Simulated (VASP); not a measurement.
Write the native input for VASP 6.6.1 that does the following.

| Property | Result |
| --- | --- |
| Task | relaxation of cell and atoms |
| Functional | PBE |
| Potentials or basis | VASP PAW PBE potentials, release 64 (Zn, N) |
| Cutoff | 600 eV |
| k mesh | 6 × 6 × 6 |
| Occupations | gaussian, width 0.1 eV |
| Spin | no spin polarisation |
| Dipole correction | no |
| Further INCAR settings | ALGO = Normal; EDIFF = 1e-07; IBRION = 2; EDIFFG = -0.04; NSW = 90; ISIF = 3 |

The structure of Zn2N lies in POSCAR:

```
Zn2N
1.0
    0.0000000000      2.5791918500      2.5791918500
    2.5791918500      0.0000000000      2.5791918500
    2.5791918500      2.5791918500      0.0000000000
Zn N
2 1
Direct
    0.2500000000      0.2500000000      0.2500000000
    0.7500000000      0.7500000000      0.7500000000
    0.0000000000      0.0000000000      0.0000000000
```

The cell was generated, and may not be a known phase.

One way to write it, as run:

INCAR

```
ALGO = Normal
EDIFF = 1E-7
EDIFFG = -0.04
ENCUT = 600
GGA = PE
GGA_COMPAT = F
IBRION = 2
ISIF = 3
ISMEAR = 0
LASPH = T
LCHARG = F
LREAL = F
LWAVE = F
NELM = 120
NELMIN = 4
NSW = 90
PREC = Accurate
SIGMA = 0.1
```

KPOINTS

```
k-points
0
Gamma
  6 6 6
```

Potentials or basis: VASP PAW PBE potentials, release 64 (Zn, N).

Launch:

```bash
$ cat potpaw_PBE.64/Zn/POTCAR potpaw_PBE.64/N/POTCAR > POTCAR
$ mpirun -np 1 vasp_std > vasp.out
```

Results of the run:

```json
{
  "Relaxed volume": "12.76 Å³/atom",
  "Relaxed cell": "a = 3.783 Å, b = 3.783 Å, c = 3.783 Å, α = 60.00°, β = 60.00°, γ = 60.00°",
  "Space group after relaxing (to 0.1 Å)": "Fm-3m (No. 225)",
  "Energy gained by relaxing": "55.9 meV/atom",
  "Ionic steps": "3",
  "Pressure after relaxing": "0.1 GPa",
  "Band gap on the k mesh": "zero (an odd number of electrons rules out a gap without spin polarisation)"
}
```

Run time: 68 s on 1 thread of Intel(R) Xeon(R) Platinum 8259CL CPU @ 2.50GHz (Skylake/Cascade Lake), with other jobs on the host, peak memory 0.17 GiB.
